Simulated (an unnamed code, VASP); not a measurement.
HfBBr2 in VASP and in the unnamed code

Contents of INCAR:

```
ALGO     = Normal         # electronic algorithm
EDIFF    = 1E-6           # SCF threshold, eV
EDIFFG   = -0.04          # ionic threshold
ENCUT    = 600            # plane-wave cutoff, eV
GGA      = PE             # functional
IBRION   = 2              # ionic algorithm
ISIF     = 3              # what is computed and relaxed
ISMEAR   = 0              # smearing method
LASPH    = True           # aspherical terms in the spheres
LCHARG   = False          # write CHGCAR
LREAL    = False          # projectors in reciprocal space
LWAVE    = False          # write WAVECAR
NELM     = 80             # most SCF steps
NSW      = 90             # ionic steps
PREC     = Accurate       # precision mode
SIGMA    = 0.1            # smearing width, eV
```

The input KPOINTS:

```
k-points
0
Gamma
  6 6 2
```

Contents of POSCAR:

```
HfBBr2
1.0
    4.8197012900      0.0000000000      0.0000000000
   -2.4098506400      4.1739837600      0.0000000000
    0.0000000000      0.0000000000      7.5990069300
Hf B Br
1 1 2
Direct
    0.0000000000      0.0000000000      0.5000000000
    0.0000000000      0.0000000000      0.0000000000
    0.3333333300      0.6666666700      0.8705982700
    0.6666666700      0.3333333300      0.1294017300
```

Input for the unnamed code:

```yaml
crystal:
  lattice:
    - [4.81970129, 0.0, 0.0]
    - [-2.40985064, 4.17398376, 0.0]
    - [0.0, 0.0, 7.59900693]
  atoms:
    - { symbol: Hf, position: [0.0, 0.0, 0.5] }
    - { symbol: B, position: [0.0, 0.0, 0.0] }
    - { symbol: Br, position: [0.33333333, 0.66666667, 0.87059827] }
    - { symbol: Br, position: [0.66666667, 0.33333333, 0.12940173] }
basis:
  ecutwfc: 420
kpoints:
  mp_grid: { grid: [6, 6, 2] }
hamiltonian:
  xc: pbe
scf:
  occupations: { method: gaussian, width: 0.1 }
  lower_state_search: "off"
output:
  forces: true
  stress: true
  eigenvalues: true
relax:
  adjacent_minimum: "off"
  f_tol: 0.04
  max_steps: 70
  cell: { stress_tol: 0.4 }
```

Alike in both runs: task relaxation of cell and atoms; functional PBE; k mesh 6 × 6 × 2; occupations gaussian, width 0.1 eV; no spin polarisation.

|  | VASP | unnamed code |
| --- | --- | --- |
| version | VASP 6.6.1 | unnamed code |
| potentials or method | VASP PAW PBE potentials, release 64 (Hf_pv, B, Br), cutoff 600 eV | scalar-relativistic, plane waves, PAW |
| valence electrons in the cell | 27 | 43 |

VASP gave:

| Quantity | Value |
| --- | --- |
| gap on the k mesh at the Fermi level, each at its own relaxed structure (eV) | none |
| relaxed volume (Å³/atom) | 23.45 |
| relaxed cell length with the largest relative difference (Å) | 4.958 |

Q: What did the unnamed code give for the same quantities?

A: gap on the k mesh at the Fermi level, each at its own relaxed structure (eV): none; relaxed volume (Å³/atom): 23.46; relaxed cell length with the largest relative difference (Å): 4.959.

A gap of «none» marks a metal or a gap that the smearing closes. VASP's potentials hold 27 valence electrons a cell and the unnamed code's 43, so a difference there can come from the potentials and not from the codes.

The k mesh is coarse, so the values compare programs but aren't converged. Neither program's run includes spin-orbit coupling. Noted on VASP's run: the volume moved by over 15 %.

Cost of the runs:

- unnamed code: 31 s of wall time on 1 thread of an Intel Xeon 6975P-C (Granite Rapids), started by `dft run input.yaml --threads 1 --pin off --max-ram 2048MiB --backend cpu --events-out ev --progress --plain --runs-dir out`.

Each run was timed once on a shared host, so it is rough. The unnamed code's time covers its whole relaxation, of 14 steps. The unnamed code was a development build. These times show the scale of the cost.
